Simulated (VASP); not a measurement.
Wanted: the native input for a VASP 6.6.1 run.

```yaml
Task: single point
Functional: PBE
Potentials_or_basis: VASP PAW PBE potentials, release 64 (Mo_sv, S, C, H)
Cutoff: 520 eV
k_mesh: 2 × 2 × 1
Occupations: fermi-dirac, width 0.05 eV
Spin: collinear spin, zero start
Starting_moments: "[0.0, 0.0, 0.0, 0.0, 0.0, 0.0, 0.0, 0.0, 0.0, 0.0, 0.0, 0.0, 0.0, 0.0] μB"
Dipole_correction: no
Further_INCAR_settings: ALGO = Normal; EDIFF = 1e-06; NBANDS = 72; NELMDL = -8
```

The structure of Mo4HCS8 lies in POSCAR:

```
Mo4HCS8
1.0
    6.3600000000      0.0000000000      0.0000000000
   -3.1800000000      5.5079220000      0.0000000000
    0.0000000000      0.0000000000     14.1500000000
Mo S C H
4 8 1 1
Direct
   -0.0061463174     -0.0161360310      0.1769941343
    0.0050301105      0.4955872650      0.1783944170
    0.4997531253     -0.0043355734      0.1846849470
    0.4943935044      0.4955841786      0.1783967491
    0.2975181353      0.1658142581      0.2995097527
    0.3331504766      0.1569528399      0.0718603534
    0.3335253380      0.6632154558      0.2905909541
    0.3384635674      0.6730834242      0.0698454417
    0.8721130505      0.1658169814      0.2994973852
    0.8276448340      0.1569519321      0.0718592226
    0.8280258582      0.6522136661      0.2872752650
    0.8282030901      0.6525744192      0.0664590106
    0.0815760983      0.1593691777      0.3798321555
    0.1369934920      0.2702278645      0.4440933569
```

The input as run:

INCAR

```
SYSTEM = Mo4HCS8
PREC     = Accurate       ! precision mode
ENCUT    = 520            ! plane-wave cutoff, eV
EDIFF    = 1E-6           ! SCF threshold, eV
ISMEAR   = -1             ! smearing method
SIGMA    = 0.05           ! smearing width, eV
LREAL    = .False.        ! projectors in reciprocal space
LASPH    = .True.         ! aspherical terms in the spheres
NELM     = 200            ! most SCF steps
ALGO     = Normal         ! electronic algorithm
ISIF     = 2              ! what is computed and relaxed
LWAVE    = .False.        ! write WAVECAR
LCHARG   = .False.        ! write CHGCAR
ISPIN    = 2              ! spin polarisation
MAGMOM   = 0 0 0 0 0 0 0 0 0 0 0 0 0 0 ! initial moments
LORBIT   = 11             ! projections on sites
LMAXMIX  = 4              ! l up to which the mixer works
GGA      = PE             ! functional
NBANDS   = 72             ! bands
GGA_COMPAT= .False.      
NELMDL   = -8
```

KPOINTS

```
Automatic mesh
0
Gamma
  2 2 1
  0 0 0
```

Potentials or basis: VASP PAW PBE potentials, release 64 (Mo_sv, S, C, H).

Launch:

```sh
$ cat potpaw_PBE.64/Mo_sv/POTCAR potpaw_PBE.64/S/POTCAR potpaw_PBE.64/C/POTCAR potpaw_PBE.64/H/POTCAR > POTCAR
$ mpirun -np 1 vasp_std > vasp.out
```

Results of the run:

```yaml
Largest_force: 0.089 eV/Å
Net_moment: 0.00 μB per cell
Valence_electrons_inside_the_program's_atomic_spheres: Mo 12.50, 12.44, 12.40 (each value once); S 3.68, 3.70, 3.72, 3.69, 3.71 (each value once); C 2.43; H 0.67
```

Caveat: the k points lie up to 0.57 Å⁻¹ apart.

It took 23 min on 1 thread of Intel Xeon 8259CL, with other jobs on the host, peak memory 0.85 GiB.
